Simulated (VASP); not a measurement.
Runs of VASP 6.6.1 on Li. The structure is that of space group Fm-3m (No. 225), or close to it. The cells are those of the table. This isn't the form of Li at room conditions, which is bcc.

```csv
task,level,potentials or basis,cell,cutoff (eV),gap on the mesh (eV),pressure (GPa)
single point,LDA,"VASP PAW LDA potentials, release 64 (Li_sv)","a = 3.155 Å, angles 60.0°, 1 atom",750,none,-1.9
electric field gradients,LDA,"VASP PAW LDA potentials, release 64 (Li_sv)","a = 3.155 Å, angles 60.0°, 1 atom",650,none,(b)
single point,r2SCAN,"VASP PAW PBE potentials, release 64 (Li_sv)","a = 3.114 Å, angles 60.0°, 1 atom",830,none,(a)
electric field gradients,r2SCAN,"VASP PAW PBE potentials, release 64 (Li_sv)","a = 3.114 Å, angles 60.0°, 1 atom",720,none,-0.5
electric field gradients,LDA,"VASP PAW LDA potentials, release 64 (Li_sv)","a = 3.114 Å, angles 60.0°, 1 atom",650,none,-1.6
```

Alike in all rows: no spin polarisation; k mesh 13 × 13 × 13; smearing fermi-dirac 0.08 eV.

Question: Estimate the missing entries.

Answer: (a) -0.2; (b) -2.0.

Caveats: the PAW data sets were made with another functional, which shifts forces and pressure a little (at least some runs).

A gap of «none» marks levels without a gap at the run's occupations.

Time and hardware: 5 timed runs behind this took 8.8 s to 2.8 min of wall time each (median 25 s), on one MPI rank of Intel Xeon Platinum 8488C (Sapphire Rapids). Of these: LDA single point, 8.8 s; r2SCAN single point, 2.8 min. Launch command: `mpirun -np 1 vasp_std > vasp.out`. This isn't a like-for-like benchmark. The hosts were shared with other jobs.
